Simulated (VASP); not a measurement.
# Mg (P6_3/mmc) in VASP: notebook, part 3 of 3

VASP 6.6.1. The steps go on from the part before.

### 4 Single point, r2SCAN

POSCAR reads:

```
Mg
1.0
    3.1792646675      0.0000000000      0.0000000000
   -1.5896323337      2.7533239674      0.0000000000
    0.0000000000      0.0000000000      5.1568903974
Mg
2
Direct
    0.3333333333      0.6666666667      0.2500000000
    0.6666666667      0.3333333333      0.7500000000
```

INCAR.step1 reads:

```
SYSTEM = Mg
  PREC = Accurate
  ENCUT = 520
  ISMEAR = 0
  SIGMA = 0.2
  LREAL = .FALSE.
  LASPH = .TRUE.
  NELM = 80
  NBANDS = 9
  GGA = PE
  ALGO = Normal
  EDIFF = 1E-4
  LWAVE = .TRUE.
  LCHARG = .FALSE.
```

INCAR.step2 reads:

```
SYSTEM = Mg
  PREC = Accurate
  ENCUT = 520
  EDIFF = 1E-6
  ISMEAR = 0
  SIGMA = 0.2
  LREAL = .FALSE.
  LASPH = .TRUE.
  NELM = 80
  ALGO = Normal
  ISIF = 2
  LWAVE = .FALSE.
  LCHARG = .FALSE.
  METAGGA = R2SCAN
  LMIXTAU = .TRUE.
  NBANDS = 9
  ISTART = 1
```

KPOINTS reads:

```
Automatic mesh
0
G
  11 11 6
  0 0 0
```

Potentials or basis: VASP PAW PBE potentials, release 64 (Mg).

Run with:

```sh
> cat potpaw_PBE.64/Mg/POTCAR > POTCAR
> cp INCAR.step1 INCAR
> mpirun -np 1 vasp_std > vasp.out
> cp INCAR.step2 INCAR
> mpirun -np 1 vasp_std > vasp.out
```

OUTCAR:

```text
SYSTEM = Mg
   PREC = Accurate
   ENCUT = 520
   EDIFF = 1E-6
   ISMEAR = 0
   LREAL = .FALSE.
   LASPH = .TRUE.
   NELM = 80
   ISIF = 2
   METAGGA = R2SCAN
   ISTART = 1

 ion  position               nearest neighbor table
   1  0.333  0.667  0.250-   2 3.17   2 3.17   2 3.17   2 3.17   2 3.17   2 3.17
   2  0.667  0.333  0.750-   1 3.17   1 3.17   1 3.17   1 3.17   1 3.17   1 3.17

  LATTYP: Found a hexagonal cell.
 ALAT       =     3.1792646675
 C/A-ratio  =     1.6220387218

  Lattice vectors:

 A1 = (   3.1792646675,   0.0000000000,   0.0000000000)
 A2 = (  -1.5896323337,   2.7533239674,   0.0000000000)
 A3 = (   0.0000000000,   0.0000000000,   5.1568903974)

Analysis of symmetry for initial positions (statically):
=====================================================================
 Subroutine PRICEL returns:
 Original cell was already a primitive cell.

 Routine SETGRP: Setting up the symmetry group for a
 hexagonal supercell.

 Subroutine GETGRP returns: Found 24 space group operations
 (whereof 12 operations were pure point group operations)
 out of a pool of 24 trial point group operations.

The static configuration has the point symmetry D_3d.
 The point group associated with its full space group is D_6h.

Analysis of symmetry for dynamics (positions and initial velocities):
=====================================================================
 Subroutine PRICEL returns:
 Original cell was already a primitive cell.

 Routine SETGRP: Setting up the symmetry group for a
 hexagonal supercell.

 Subroutine GETGRP returns: Found 24 space group operations
 (whereof 12 operations were pure point group operations)
 out of a pool of 24 trial point group operations.

The dynamic configuration has the point symmetry D_3d.
 The point group associated with its full space group is D_6h.

 Subroutine INISYM returns: Found 24 space group operations
 (whereof 12 operations are pure point group operations),
 and found     1 'primitive' translations

----------------------------------------------------------------------------------------

                                     Primitive cell

  volume of cell :      45.1411

  direct lattice vectors                    reciprocal lattice vectors
     3.179264668  0.000000000  0.000000000     0.314538142  0.181598681  0.000000000
    -1.589632334  2.753323967  0.000000000     0.000000000  0.363197361  0.000000000
     0.000000000  0.000000000  5.156890397     0.000000000  0.000000000  0.193915310

  length of vectors
     3.179264668  3.179264667  5.156890397     0.363197361  0.363197361  0.193915310

  position of ions in fractional coordinates (direct lattice)
     0.333333333  0.666666667  0.250000000
     0.666666667  0.333333333  0.750000000

  ion indices of the primitive-cell ions
   primitive index   ion index
                 1           1
                 2           2

----------------------------------------------------------------------------------------

 KPOINTS: Automatic mesh

Automatic generation of k-mesh.
 Grid dimensions read from file:
 generate k-points for:   11   11    6

 Generating k-lattice:

[... 20 lines left out ...]
  0.181818 -0.000000  0.000000      6.000000
  0.272727 -0.000000  0.000000      6.000000
  0.363636 -0.000000  0.000000      6.000000
  0.454545 -0.000000  0.000000      6.000000
[... 16 lines left out ...]
  0.090909  0.090909  0.166667     12.000000
  0.181818  0.090909  0.166667     24.000000
 [... further k-points ...]
   k-points           NKPTS =     64   k-points in BZ     NKDIM =     64   number of bands    NBANDS=      9
   number of dos      NEDOS =    301   number of ions     NIONS =      2
   total plane-waves  NPLWV =  23040
   dimension x,y,z NGX =    24 NGY =   24 NGZ =   40
   dimension x,y,z NGXF=    48 NGYF=   48 NGZF=   80
   ions per type =               2
   NGX,Y,Z   is equivalent  to a cutoff of  12.55, 12.55, 12.90 a.u.
   NGXF,Y,Z  is equivalent  to a cutoff of  25.10, 25.10, 25.79 a.u.
 SYSTEM =  Mg
   PREC   = accura    normal or accurate (medium, high low for compatibility)
   ISTART =      1    job   : 0-new  1-cont  2-samecut
   ICHARG =      0    charge: 1-file 2-atom 10-const
   ISPIN  =      1    spin polarized calculation?
   LNONCOLLINEAR =      F non collinear calculations
   LSORBIT =      F    spin-orbit coupling
   LASPH  =      T    aspherical Exc in radial PAW
   ENCUT  =  520.0 eV  38.22 Ry    6.18 a.u.   5.91  5.91  9.59*2*pi/ulx,y,z
   NELM   =     80;   NELMIN=  2; NELMDL=  0     # of ELM steps
   EDIFF  = 0.1E-05   stopping-criterion for ELM
   LREAL  =      F    real-space projection
   EDIFFG = 0.1E-04   stopping-criterion for IOM
   NSW    =      0    number of steps for IOM
   IBRION =     -1    ionic relax: 0-MD 1-quasi-New 2-CG
   NFREE  =      0    steps in history (QN), initial steepest desc. (CG)
   ISIF   =      2    stress and relaxation
   ISYM   =      2    0-nonsym 1-usesym 2-fastsym
   POTIM  = 0.5000    time-step for ionic-motion
   TEBEG  =    0.0;   TEEND  =   0.0 temperature during run
   PSTRESS=    0.0 pullay stress
   NELECT =       4.0000    total number of electrons
   NUPDOWN=      -1.0000    fix difference up-down
   EMIN   =  10.00;   EMAX   =-10.00  energy-range for DOS
   EFERMI =   0.00;   METHOD = LEGACY
   ISMEAR =     0;   SIGMA  =   0.20  broadening in eV -4-tet -1-fermi 0-gaus
   EFERMI_NEDOS =   21; number of points for ismear=-14 and -15
   IALGO  =     38    algorithm
   IMIX   =      4    mixing-type and parameters
     AMIX     =   0.40;   BMIX     =  1.00
     AMIX_MAG =   1.60;   BMIX_MAG =  1.00
  volume/ion in A,a.u.               =      22.57       152.31
  Fermi-wavevector in a.u.,A,eV,Ry     =   0.729857  1.379229  7.247696  0.532691
  Thomas-Fermi vector in A             =   1.821682
   LORBIT       =      0    0 simple, 1 ext, 2 COOP (PROOUT), +10 PAW based schemes
   METAGGA = R2SCAN    functional components
   LHFCALC =     F    Hartree Fock is set to
   AEXX    =    0.0000 exact exchange contribution
   IVDW    =     0    specifies the selected vdW correction
   LEPSILON=     F    determine dielectric tensor
   LRPA    =     F    only Hartree local field effects (RPA)
 non-spin polarized calculation
 Gauss-broadening in eV      SIGMA  =   0.20
  energy-cutoff  :      520.00
  volume of cell :       45.14
 maximum number of plane-waves:      1232
 NGX is ok and might be reduce to    24

 number of electron       4.0000000 magnetization

 Free energy of the ion-electron system (eV)
  ---------------------------------------------------
  ext. energy  EPLUGINS =         0.00000000
  ---------------------------------------------------
  free energy    TOTEN  =        -8.31905105 eV

  energy without entropy =       -8.31178174  energy(sigma->0) =       -8.31541639

 E-fermi :   2.7351     XC(G=0):  -9.0942

 val. band max:        2.6733489900   @ k =   0.1818   0.0909   0.0000
 cond. band min:       2.7472878898   @ k =   0.1818   0.1818   0.0000
 fundamental gap:      0.0739388998
 Fermi energy:         2.7351346319

 k-point     1 :       0.0000    0.0000    0.0000
  band No.  band energies     occupation
      1      -4.7291      2.00000
      2       0.8050      2.00000
      3       1.5501      2.00000
      4      14.5282      0.00000
      5      14.5282      0.00000
      6      14.7191      0.00000
      7      14.7191      0.00000
      8      15.4445      0.00000
      9      17.3521      0.00000
[... 265 lines left out ...]
 k-point    24 :       0.1818    0.0909    0.1667
  band No.  band energies     occupation
      1      -3.3444      2.00000
      2       0.5326      2.00000
      3       4.3435      0.00000
      4       7.7854      0.00000
      5       9.4851      0.00000
      6      11.4827      0.00000
      7      13.0704      0.00000
      8      14.5002      0.00000
      9      15.1600      0.00000

 [... further k-points ...]

------------------------ aborting loop because EDIFF is reached ----------------------------------------

  FORCE on cell =-STRESS in cart. coord.  units (eV):
  Direction    XX          YY          ZZ          XY          YZ          ZX
  --------------------------------------------------------------------------------------
  -------------------------------------------------------------------------------------
  Total       -0.0746937     -0.0746937     -0.0860205     -0.0000000      0.0000000      0.0000000
  in kB       -2.6510794     -2.6510794     -3.0530979     -0.0000000      0.0000000      0.0000000
  external PRESSURE =      -2.7850856 kB  Pullay stress =       0.0000000 kB

 VOLUME and BASIS-vectors are now :
 -----------------------------------------------------------------------------
  energy-cutoff  :      520.00
  volume of cell :       45.14
      direct lattice vectors                 reciprocal lattice vectors
     3.179264668  0.000000000  0.000000000     0.314538142  0.181598681  0.000000000
    -1.589632334  2.753323967  0.000000000     0.000000000  0.363197361  0.000000000
     0.000000000  0.000000000  5.156890397     0.000000000  0.000000000  0.193915310

 POSITION                                       TOTAL-FORCE (eV/Angst)
 -----------------------------------------------------------------------------------
     -0.00000      1.83555      1.28922         0.000000     -0.000000      0.000000
      1.58963      0.91777      3.86767        -0.000000      0.000000      0.000000
 -----------------------------------------------------------------------------------
    total drift:                                0.000000     -0.000000      0.000000

  FREE ENERGIE OF THE ION-ELECTRON SYSTEM (eV)
  ---------------------------------------------------
  free  energy   TOTEN  =        -8.3190510462 eV

  energy  without entropy=       -8.3117817407  energy(sigma->0) =       -8.31541639
```

It took 51 s on 1 thread of Intel Xeon 8481C, shared host; peak memory 0.18 GiB.

What came out:

- Free energy: -8.3191 eV
- Pressure: -0.3 GPa
- Band gap on the k mesh: zero (bands 2 and 3 overlap by 2.07 eV)

Caveat: the PAW data sets were made with another functional, which shifts forces and pressure a little.

### 5 Single point, r2SCAN

POSCAR is that of step 4.

INCAR.step1 reads:

```
ALGO = Normal ; EDIFF = 1E-4
ENCUT = 520 ; GGA = PE
ISMEAR = 1 ; LASPH = T
LCHARG = F ; LREAL = F
LWAVE = T ; NBANDS = 9
NELM = 100 ; PREC = Accurate
SIGMA = 0.01
```

INCAR.step2 reads:

```
ALGO = Normal ; EDIFF = 1E-6
ENCUT = 520 ; ISIF = 2
ISMEAR = 1 ; ISTART = 1
LASPH = T ; LCHARG = F
LMIXTAU = T ; LREAL = F
LWAVE = F ; METAGGA = R2SCAN
NBANDS = 9 ; NELM = 100
PREC = Accurate ; SIGMA = 0.01
```

KPOINTS reads:

```
k-points
0
Gamma
  11 11 6
```

Potentials or basis: VASP PAW PBE potentials, release 64 (Mg).

Run with:

```sh
> cat potpaw_PBE.64/Mg/POTCAR > POTCAR
> cp INCAR.step1 INCAR
> mpirun -np 1 vasp_std > vasp.out
> cp INCAR.step2 INCAR
> mpirun -np 1 vasp_std > vasp.out
```

OUTCAR:

```text
EDIFF = 1E-6
   ENCUT = 520
   ISIF = 2
   ISMEAR = 1
   ISTART = 1
   LASPH = T
   LREAL = F
   METAGGA = R2SCAN
   NELM = 100
   PREC = Accurate

 ion  position               nearest neighbor table
   1  0.333  0.667  0.250-   2 3.17   2 3.17   2 3.17   2 3.17   2 3.17   2 3.17
   2  0.667  0.333  0.750-   1 3.17   1 3.17   1 3.17   1 3.17   1 3.17   1 3.17

  LATTYP: Found a hexagonal cell.
 ALAT       =     3.1792646675
 C/A-ratio  =     1.6220387218

  Lattice vectors:

 A1 = (   3.1792646675,   0.0000000000,   0.0000000000)
 A2 = (  -1.5896323337,   2.7533239674,   0.0000000000)
 A3 = (   0.0000000000,   0.0000000000,   5.1568903974)

Analysis of symmetry for initial positions (statically):
=====================================================================
 Subroutine PRICEL returns:
 Original cell was already a primitive cell.

 Routine SETGRP: Setting up the symmetry group for a
 hexagonal supercell.

 Subroutine GETGRP returns: Found 24 space group operations
 (whereof 12 operations were pure point group operations)
 out of a pool of 24 trial point group operations.

[... 169 lines left out ...]
 fundamental gap:      0.0705735814
 Fermi energy:         2.6811485384

 k-point     1 :       0.0000    0.0000    0.0000
  band No.  band energies     occupation
      1      -4.7296      2.00000
      2       0.8032      2.00000
      3       1.5520      2.00000
      4      14.5285      0.00000
      5      14.5285      0.00000
      6      14.7188      0.00000
      7      14.7188      0.00000
      8      15.4460      0.00000
      9      17.3542      0.00000
[... 265 lines left out ...]
 k-point    24 :       0.1818    0.0909    0.1667
  band No.  band energies     occupation
      1      -3.3448      2.00000
      2       0.5322      2.00000
      3       4.3441      0.00000
      4       7.7856      0.00000
      5       9.4854      0.00000
      6      11.4828      0.00000
      7      13.0707      0.00000
      8      14.5006      0.00000
      9      15.1614      0.00000

 [... further k-points ...]

------------------------ aborting loop because EDIFF is reached ----------------------------------------

  FORCE on cell =-STRESS in cart. coord.  units (eV):
  Direction    XX          YY          ZZ          XY          YZ          ZX
  --------------------------------------------------------------------------------------
  -------------------------------------------------------------------------------------
  Total       -0.0720197     -0.0720197     -0.0663431     -0.0000000      0.0000000      0.0000000
  in kB       -2.5561699     -2.5561699     -2.3546944     -0.0000000      0.0000000      0.0000000
  external PRESSURE =      -2.4890114 kB  Pullay stress =       0.0000000 kB

 VOLUME and BASIS-vectors are now :
 -----------------------------------------------------------------------------
  energy-cutoff  :      520.00
  volume of cell :       45.14
      direct lattice vectors                 reciprocal lattice vectors
     3.179264668  0.000000000  0.000000000     0.314538142  0.181598681  0.000000000
    -1.589632334  2.753323967  0.000000000     0.000000000  0.363197361  0.000000000
     0.000000000  0.000000000  5.156890397     0.000000000  0.000000000  0.193915310

 POSITION                                       TOTAL-FORCE (eV/Angst)
 -----------------------------------------------------------------------------------
     -0.00000      1.83555      1.28922        -0.000000      0.000000      0.000000
      1.58963      0.91777      3.86767         0.000000      0.000000      0.000000
 -----------------------------------------------------------------------------------
    total drift:                                0.000000     -0.000000      0.000000

  FREE ENERGIE OF THE ION-ELECTRON SYSTEM (eV)
  ---------------------------------------------------
  free  energy   TOTEN  =        -8.3160421096 eV

  energy  without entropy=       -8.3160323411  energy(sigma->0) =       -8.31603885
```

OUTCAR.step1:

```text
EDIFF = 1E-4
   ENCUT = 520
   GGA = PE
   ISMEAR = 1
   LASPH = T
[... 512 lines left out ...]
 -----------------------------------------------------------------------------------
     -0.00000      1.83555      1.28922        -0.000000     -0.000000      0.000000
      1.58963      0.91777      3.86767         0.000000      0.000000      0.000000
 -----------------------------------------------------------------------------------
    total drift:                                0.000000     -0.000000      0.000000

  FREE ENERGIE OF THE ION-ELECTRON SYSTEM (eV)
  ---------------------------------------------------
  free  energy   TOTEN  =        -3.0314436955 eV

  energy  without entropy=       -3.0314470251  energy(sigma->0) =       -3.03144481
```

It took 53 s on 1 thread of Intel Xeon 8481C, shared host; peak memory 0.18 GiB.

Results:

* Free energy: -8.3160 eV
* Pressure: -0.2 GPa
* Band gap on the k mesh: zero (bands 2 and 3 overlap by 2.07 eV)

Caveat: the PAW data sets were made with another functional, which shifts forces and pressure a little.

### 6 Overview

| smearing | gap on the mesh (eV) | pressure (GPa) |
| --- | --- | --- |
| gaussian 0.03 eV | none | -0.3 |
| fermi-dirac 0.6 eV | none | 0.8 |
| gaussian 0.2 eV | none | -0.3 |
| methfessel-paxton 0.01 eV | none | -0.2 |

Alike in all rows: task single point; level r2SCAN; potentials or basis VASP PAW PBE potentials, release 64 (Mg); no spin polarisation; cell as given; k mesh 11 × 11 × 6; cutoff (eV) 520.

Caveats: the PAW data sets were made with another functional, which shifts forces and pressure a little; so wide a smearing shifts energies and pressures (at least some runs).

Absolute energies hang on the potentials; compare differences alone.

The gap in the log of VASP goes by the Fermi energy; the results here count the filled bands.